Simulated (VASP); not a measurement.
A run of VASP 6.6.1 is set up as follows.

Contents of POSCAR:

```
Li8Br5Cl3
1.0
   10.5816240000      0.0000000000      0.0000000000
    0.0000000000     10.5816240000      0.0000000000
    0.0000000000      0.0000000000     10.5816240000
Br Cl Li
20 12 32
Direct
    0.2534750000      0.0008740000      0.0006500000
    0.2499490000      0.4994340000      0.4979680000
    0.7471710000      0.0001650000      0.0014890000
    0.7474190000      0.9989150000      0.4990340000
    0.9998490000      0.2530360000      0.0015580000
    0.9995970000      0.2509520000      0.4991000000
    0.9988120000      0.7466480000      0.0024700000
    0.5009330000      0.7485930000      0.0024000000
    0.5008460000      0.7506400000      0.4978860000
    0.0000860000      0.9974250000      0.2521730000
    0.0009570000      0.9987100000      0.7482000000
    0.9984370000      0.5005180000      0.7500880000
    0.5004300000      0.4979260000      0.7512450000
    0.2530240000      0.2507050000      0.2505430000
    0.2527640000      0.2490640000      0.7503420000
    0.2504580000      0.7486560000      0.2512240000
    0.2500850000      0.7505990000      0.7492510000
    0.7469650000      0.2527440000      0.2502580000
    0.7465310000      0.2509920000      0.7501970000
    0.7494730000      0.7488190000      0.7489360000
    0.2533520000      0.0000270000      0.4998080000
    0.2522710000      0.4982390000      0.0034370000
    0.7477440000      0.5001600000      0.0043910000
    0.7489450000      0.5010820000      0.4954380000
    0.9982090000      0.7479190000      0.4972540000
    0.5002110000      0.2514660000      0.0024880000
    0.4999380000      0.2489180000      0.4983000000
    0.9964890000      0.5021480000      0.2503210000
    0.5003140000      0.0013630000      0.2515740000
    0.4990470000      0.0024470000      0.7486910000
    0.5024450000      0.4984720000      0.2491530000
    0.7491200000      0.7455730000      0.2513040000
    0.0019180000      0.0001100000      0.0020760000
    0.0050630000      0.9943190000      0.4988840000
    0.9948550000      0.4997610000      0.0095840000
    0.9933150000      0.5048720000      0.4905610000
    0.4996150000      0.0091870000      0.0043440000
    0.4945640000      0.0071380000      0.4970320000
    0.5003600000      0.4921670000      0.0086760000
    0.5051200000      0.4928280000      0.4907380000
    0.2591610000      0.2574600000      0.0010310000
    0.2577160000      0.2457250000      0.5001390000
    0.2502000000      0.7409420000      0.0019110000
    0.2450490000      0.7531340000      0.4990400000
    0.7407660000      0.2606640000      0.0018030000
    0.7422050000      0.2577840000      0.4988250000
    0.7495910000      0.7404530000      0.0075420000
    0.7550830000      0.7415170000      0.4926680000
    0.2597290000      0.9983470000      0.2565180000
    0.2595510000      0.9999390000      0.7443690000
    0.2528360000      0.5009540000      0.2441640000
    0.2510060000      0.5000140000      0.7569800000
    0.7413790000      0.9917570000      0.2513170000
    0.7403950000      0.9988110000      0.7491590000
    0.7461900000      0.5057190000      0.2493110000
    0.7478830000      0.5012280000      0.7530330000
    0.9982500000      0.2574100000      0.2515360000
    0.9990080000      0.2496890000      0.7489050000
    0.9926310000      0.7422570000      0.2570550000
    0.9980790000      0.7493880000      0.7414720000
    0.5009830000      0.2507890000      0.2508760000
    0.4997100000      0.2427860000      0.7497510000
    0.5072460000      0.7501880000      0.2510270000
    0.5008810000      0.7579340000      0.7486330000
```

File INCAR.step1:

```
ALGO = Normal
EDIFF = 1E-5
ENCUT = 520
GGA = PE
ISIF = 2
ISMEAR = -1
LASPH = True
LCHARG = False
LREAL = Auto
LUSENCCL = False
LWAVE = True
NBANDS = 198
NELM = 100
PREC = Accurate
SIGMA = 0.05
```

The input INCAR.step2:

```
ALGO = Normal
EDIFF = 1E-6
ENCUT = 520
GGA = PE
HFSCREEN = 0.2079
ISIF = 2
ISMEAR = -1
ISTART = 1
LASPH = True
LCHARG = False
LHFCALC = True
LREAL = Auto
LUSENCCL = False
LWAVE = False
NBANDS = 198
NELM = 100
PREC = Accurate
PRECFOCK = Fast
SIGMA = 0.05
```

The input KPOINTS:

```
k-points
0
Gamma
  1 1 1
```

Potentials or basis: VASP PAW PBE potentials, release 64 (Br, Cl, Li_sv).

Launch:

```bash
$ cat potpaw_PBE.64/Br/POTCAR potpaw_PBE.64/Cl/POTCAR potpaw_PBE.64/Li_sv/POTCAR > POTCAR
$ cp INCAR.step1 INCAR
$ mpirun -np 1 vasp_gam > vasp.out
$ cp INCAR.step2 INCAR
$ mpirun -np 1 vasp_gam > vasp.out
```

Q: Predict the largest force.

A: 0.099 eV/Å.

Q: Predict the band gap on the k mesh.

A: 6.62 eV.

Forces on the atoms (eV/Å):
```
Br   0.024  0.005  0.005
Br   0.005  0.010 -0.017
Br  -0.032 -0.005  0.012
Br  -0.016 -0.007 -0.013
Br  -0.006  0.026  0.013
Br  -0.004  0.004 -0.003
Br  -0.011 -0.022  0.018
Br   0.011 -0.010  0.021
Br   0.004 -0.003 -0.013
Br  -0.008 -0.018  0.021
Br   0.005 -0.008 -0.016
Br  -0.006  0.007 -0.001
Br   0.013 -0.015  0.005
Br   0.026  0.006 -0.001
Br   0.022 -0.002 -0.001
Br  -0.004 -0.008  0.005
Br  -0.001 -0.007  0.003
Br  -0.023  0.020  0.007
Br  -0.023  0.004  0.002
Br  -0.005 -0.009  0.000
Cl   0.009  0.001 -0.001
Cl   0.010  0.003  0.012
Cl  -0.006 -0.006  0.021
Cl  -0.004  0.001 -0.018
Cl  -0.011 -0.013 -0.010
Cl   0.000  0.010  0.009
Cl   0.000  0.003 -0.008
Cl  -0.017  0.008  0.004
Cl  -0.004  0.004  0.006
Cl  -0.007  0.009 -0.010
Cl   0.006 -0.006  0.000
Cl  -0.002 -0.005  0.006
Li  -0.026 -0.001 -0.025
Li  -0.055  0.063  0.010
Li   0.054  0.000 -0.026
Li   0.058 -0.058  0.039
Li  -0.004 -0.035 -0.043
Li   0.056 -0.055  0.037
Li  -0.005  0.049 -0.039
Li  -0.059  0.057  0.043
Li  -0.043 -0.048 -0.019
Li  -0.056  0.057  0.002
Li  -0.007  0.038 -0.029
Li   0.051 -0.047  0.014
Li   0.037 -0.019 -0.025
Li   0.053 -0.048  0.018
Li   0.005  0.019 -0.052
Li  -0.061  0.047  0.062
Li  -0.037  0.022 -0.061
Li  -0.034 -0.003  0.061
Li  -0.028 -0.014  0.062
Li  -0.014 -0.001 -0.054
Li   0.039  0.052 -0.015
Li   0.025  0.011  0.012
Li   0.045 -0.052  0.011
Li   0.025 -0.014 -0.032
Li   0.022 -0.052 -0.020
Li   0.019  0.000  0.016
Li   0.055  0.057 -0.054
Li   0.028  0.016  0.044
Li  -0.017 -0.018 -0.009
Li   0.003  0.052  0.001
Li  -0.060 -0.006 -0.010
Li  -0.014 -0.045  0.019
```

Caveat: the k points lie up to 0.59 Å⁻¹ apart; the PAW data sets were made with another functional, which shifts forces and pressure a little. A k mesh can miss the band edges.

Time and hardware: the HSE06 single point behind this (64 atoms in its input) needed 5.2 min of wall time on one NVIDIA H100 GPU, with one MPI rank of Intel Xeon 8481C. The host was shared with other jobs, which can slow a run.
